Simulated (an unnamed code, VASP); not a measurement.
TaAs: VASP beside the unnamed code

```xyz
4
Lattice="-1.7218 1.7218 5.8679 1.7218 -1.7218 5.8679 1.7218 1.7218 -5.8679" Properties=species:S:1:pos:R:3 pbc="T T T"
Ta    0.0000    0.0000    5.8676
Ta    1.7218    0.0000    2.9336
As    0.0000    0.0000    0.9698
As    0.0000    1.7218    3.9037
```

Alike in both runs: functional LDA; k mesh 11 × 11 × 11; occupations fermi-dirac, width 0.05 eV; no spin polarisation; Hubbard terms Ta d U = 3.0 eV.

|  | VASP | unnamed code |
| --- | --- | --- |
| version | VASP 6.6.1 | unnamed code |
| potentials or method | VASP PAW LDA potentials, release 64 (Ta_pv, As) | unnamed-code PAW |
| plane-wave cutoff (eV) | 520 | 420 |
| valence electrons in the cell | 32 | 56 |
| task | single point | band structure |

The unnamed code gave:

| Item | Value |
| --- | --- |
| gap on the k mesh at the Fermi level (eV) | none |
| pressure (GPa) | -6.0 |
| traceless stress, the component that is largest in VASP (GPa) | 0.11 |
| rms of the force components (eV/Å) | 0.006 |

**Question.** What did VASP give for the same quantities?

**Answer.** gap on the k mesh at the Fermi level (eV): none; pressure (GPa): -1.9; traceless stress, the component that is largest in VASP (GPa): -0.38; rms of the force components (eV/Å): 0.012.

LDA's correlation is that of Perdew and Zunger in VASP and of Perdew and Wang (1992) in the unnamed code. The programs project onto different local orbitals, so the same U acts differently, and such runs can settle in different states. Atom by atom the forces differ by 0.006 eV/Å (rms over components). A gap of «none» marks a metal or a gap that the smearing closes. VASP's potentials hold 32 valence electrons a cell and the unnamed code's 56, so a difference there can come from the potentials and not from the codes.

Spin-orbit coupling is off throughout.

Cost of the runs:

- unnamed code: 29 s of wall time on 2 threads of an Arm Neoverse V2, started by `dft run input.yaml --threads 2 --pin off --max-ram 5632MiB --backend cpu --events-out ev --progress --plain --runs-dir out`.

Each run was timed once on a host shared with other jobs, which can slow it. A time includes anything else that the run computed. The unnamed code was a development build.
